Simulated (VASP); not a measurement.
Write the native input for VASP 6.6.1 that does the following.

| Item | Value |
| --- | --- |
| Task | single point |
| Functional | PBE |
| Potentials or basis | VASP PAW PBE potentials, release 64 (Si, Mo_sv) |
| Cutoff | 520 eV |
| k mesh | 18 × 18 × 18 |
| Occupations | gaussian, width 0.15 eV |
| Spin | no spin polarisation |
| Dipole correction | no |
| Further INCAR settings | ALGO = Normal; EDIFF = 1e-06; NBANDS = 18 |

The structure of Si2Mo lies in POSCAR:

```
Si2Mo
1.0
   -1.6084858705      1.6084858705      3.9366136217
    1.6084858705     -1.6084858705      3.9366136217
    1.6084858705      1.6084858705     -3.9366136217
Si Mo
2 1
Direct
    0.3350971189      0.2480587416     -0.0870383773
    0.6649028811      0.6518471245     -0.0130557566
    0.0000000000      0.0292980068      0.0292980068
```

This cell differs from its parent crystal: atoms displaced along several vibrational modes.

The input as run:

INCAR

```
ALGO = Normal
EDIFF = 1E-6
ENCUT = 520
GGA = PE
ISIF = 2
ISMEAR = 0
LASPH = T
LCHARG = F
LREAL = F
LWAVE = F
NBANDS = 18
NELM = 60
PREC = Accurate
SIGMA = 0.15
```

KPOINTS

```
k-points
0
Gamma
  18 18 18
```

Potentials or basis: VASP PAW PBE potentials, release 64 (Si, Mo_sv).

The run is started by

```console
$ cat potpaw_PBE.64/Si/POTCAR potpaw_PBE.64/Mo_sv/POTCAR > POTCAR
$ mpirun -np 1 vasp_std > vasp.out
```

It gave:

- Pressure: 6.2 GPa
- Largest force: 2.559 eV/Å
- Band gap on the k mesh: zero (bands 11 and 12 overlap by 0.52 eV)

Caveat: the cell differs from its parent crystal (atoms displaced along several vibrational modes); the stress differs along the axes, from 4 to 10 GPa; forces of over 1 eV/Å act on the atoms, so gaps and moduli don't describe the material at rest.

Wall time 14 min on 1 thread of AMD EPYC 9R45 96-Core Processor (Zen 5), with other jobs on the host, peak memory 1.1 GiB.
